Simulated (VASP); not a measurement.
The system is SrMo.

```
CELL_PARAMETERS angstrom
2.39551 -5.63389 0.00000
2.39551 5.63389 0.00000
0.00000 0.00000 4.08124
ATOMIC_POSITIONS crystal
Sr 0.64000 0.36000 0.25000
Sr 0.36000 0.64000 0.75000
Mo 0.93000 0.07000 0.25000
Mo 0.07000 0.93000 0.75000
```

* Program: VASP 6.6.1
* Task: relaxation of cell and atoms
* Functional: PBE
* Potentials or basis: VASP PAW PBE potentials, release 64 (Sr_sv, Mo_sv)
* Cutoff: 600 eV
* k mesh: 4 × 4 × 4
* Occupations: gaussian, width 0.1 eV
* Spin: no spin polarisation

At the start: pressure 0.9 GPa; volume 27.54 Å³/atom.

Problem. How do energy, volume and symmetry change on relaxing?

Solution. Over 20 steps the energy falls by 216.2 meV/atom and the volume is 30.38 Å³/atom (+10.3 %); space group Cmcm (No. 63, to 0.1 Å) before and after.

Step by step:
| step | energy change (eV) | largest force (eV/Å) | pressure (GPa) | volume (Å³) |
| --- | --- | --- | --- | --- |
| 1 | 0.0000 | 2.2016 | 0.95 | 110.16 |
| 2 | -0.5439 | 0.5021 | 3.62 | 112.48 |
| 3 | -0.5465 | 0.7530 | 3.96 | 112.64 |
| 4 | -0.7273 | 0.3159 | -1.04 | 125.60 |
| 5 | -0.7273 | 0.3117 | -1.09 | 125.72 |
| 6 | -0.7990 | 0.3210 | -0.82 | 125.52 |
| 7 | -0.8259 | 0.1839 | -0.61 | 125.25 |
| 8 | -0.8286 | 0.1027 | -0.52 | 125.10 |
| 9 | -0.8411 | 0.3597 | 0.29 | 122.82 |
| 10 | -0.8428 | 0.4971 | 0.74 | 121.65 |
| 11 | -0.8480 | 0.4096 | 0.68 | 121.33 |
| 12 | -0.8585 | 0.1596 | 0.54 | 120.36 |
| 13 | -0.8535 | 0.3025 | 0.36 | 118.39 |
| 14 | -0.8609 | 0.0768 | 0.48 | 119.66 |
| 15 | -0.8623 | 0.0703 | 0.28 | 120.18 |
| 16 | -0.8634 | 0.0939 | -0.09 | 121.12 |
| 17 | -0.8640 | 0.0569 | -0.04 | 121.24 |
| 18 | -0.8642 | 0.0559 | 0.01 | 121.33 |
| 19 | -0.8644 | 0.0486 | -0.02 | 121.38 |
| 20 | -0.8648 | 0.0275 | -0.11 | 121.52 |

Final structure:
```
Sr Mo
1.0
     2.81847   -6.04959    0.00000
     2.81847    6.04959    0.00000
     0.00000    0.00000    3.56361
Sr Mo
2 2
Direct
  0.64028 0.35972 0.25000
  0.35972 0.64028 0.75000
  0.93534 0.06466 0.25000
  0.06466 0.93534 0.75000
```

Caveat: the k points lie up to 0.44 Å⁻¹ apart in the final cell.

Timing: the PBE cell relaxation behind this (4 atoms in its input) needed 34 min of wall time on one MPI rank of Intel Xeon 8259CL. Command: `mpirun -np 1 vasp_std > vasp.out`. The host was shared, so the time is rough.
